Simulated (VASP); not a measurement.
A run of VASP 6.6.1 is set up as follows.

File INCAR:

```
  PREC = Accurate
  ENCUT = 520
  EDIFF = 1E-7
  ISMEAR = -1
  SIGMA = 0.05
  LREAL = F
  LASPH = T
  NELM = 80
  ALGO = Normal
  ISIF = 2
  LWAVE = F
  LCHARG = F
  LDIPOL = T
  IDIPOL = 3
  DIPOL = 0.5 0.5 0.500
  GGA = PE
  NBANDS = 48
  KPAR = 2
```

File KPOINTS:

```
regular mesh
0
Gamma
  6 6 1
```

POSCAR

```
In
1.0
    5.8896467936      0.0000000000      0.0000000000
    0.0000000000      5.5377386214      0.0000000000
    0.0000000000      0.0000000000     19.4004000000
In
6
Direct
    0.3333333330      0.7500000000      0.4123629110
    0.6666666670      0.2500000000      0.4123629110
    0.8333333330      0.7500000000      0.5000000000
    0.1666666670      0.2500000000      0.5000000000
    0.3333333330      0.7500000000      0.5876370890
    0.6666666670      0.2500000000      0.5876370890
```

Potentials or basis: VASP PAW PBE potentials, release 64 (In_d).

Launch:

```bash
$ cat potpaw_PBE.64/In_d/POTCAR > POTCAR
$ mpirun -np 2 vasp_std > vasp.out
```

Predict the band gap on the k mesh.

zero (bands 39 and 40 overlap by 0.82 eV).

Estimate the largest force.

0.144 eV/Å.

Forces in eV/Å, atoms in the order of the input:
```
In   0.143  0.000  0.020
In  -0.143  0.000  0.020
In  -0.033  0.000  0.000
In   0.033  0.000  0.000
In   0.143  0.000 -0.020
In  -0.143  0.000 -0.020
```

Caveat: spin-orbit coupling is left out, which moves the levels of the heavy elements.

Cost: the PBE single point behind this (6 atoms in its input) took 7.1 min on 2 MPI ranks of AMD EPYC 7R32 (Zen 2). The host was shared with other jobs.
